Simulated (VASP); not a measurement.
A run of VASP 6.6.1:

Contents of POSCAR:

```
Al2Cu
1.0
   -2.9988978291      2.9988978291      2.3927372905
    2.9988978291     -2.9988978291      2.3927372905
    2.9988978291      2.9988978291     -2.3927372905
Al Cu
4 2
Direct
    0.8413930800      0.6586069200      0.5000000000
    0.6586069200      0.1586069200      0.8172138300
    0.3413930800      0.8413930800      0.1827861700
    0.1586069200      0.3413930800      0.5000000000
    0.2500000000      0.2500000000      0.0000000000
    0.7500000000      0.7500000000      0.0000000000
```

Contents of INCAR.step1:

```
  ALGO = Normal
  EDIFF = 1E-4
  ENCUT = 520
  GGA = PE
  ISMEAR = 0
  LASPH = T
  LCHARG = F
  LREAL = F
  LWAVE = T
  NBANDS = 26
  NELM = 60
  PREC = Accurate
  SIGMA = 0.1
```

INCAR.step2

```
  ALGO = Normal
  EDIFF = 1E-6
  ENCUT = 520
  ISIF = 2
  ISMEAR = 0
  ISTART = 1
  LASPH = T
  LCHARG = F
  LMIXTAU = T
  LREAL = F
  LWAVE = F
  METAGGA = R2SCAN
  NBANDS = 26
  NELM = 60
  PREC = Accurate
  SIGMA = 0.1
```

The input KPOINTS:

```
k-points
0
Gamma
  6 6 6
```

Potentials or basis: VASP PAW PBE potentials, release 64 (Al, Cu).

Command:

```sh
$ cat potpaw_PBE.64/Al/POTCAR potpaw_PBE.64/Cu/POTCAR > POTCAR
$ cp INCAR.step1 INCAR
$ mpirun -np 1 vasp_std > vasp.out
$ cp INCAR.step2 INCAR
$ mpirun -np 1 vasp_std > vasp.out
```

Hardware: 1 thread of Intel(R) Xeon(R) 6975P-C (Granite Rapids) (shared host).

Estimate the wall time of this run.

It took 120 s on 1 thread of Intel(R) Xeon(R) 6975P-C (Granite Rapids) (shared host), peak memory 0.24 GiB. Counts: k points 30.
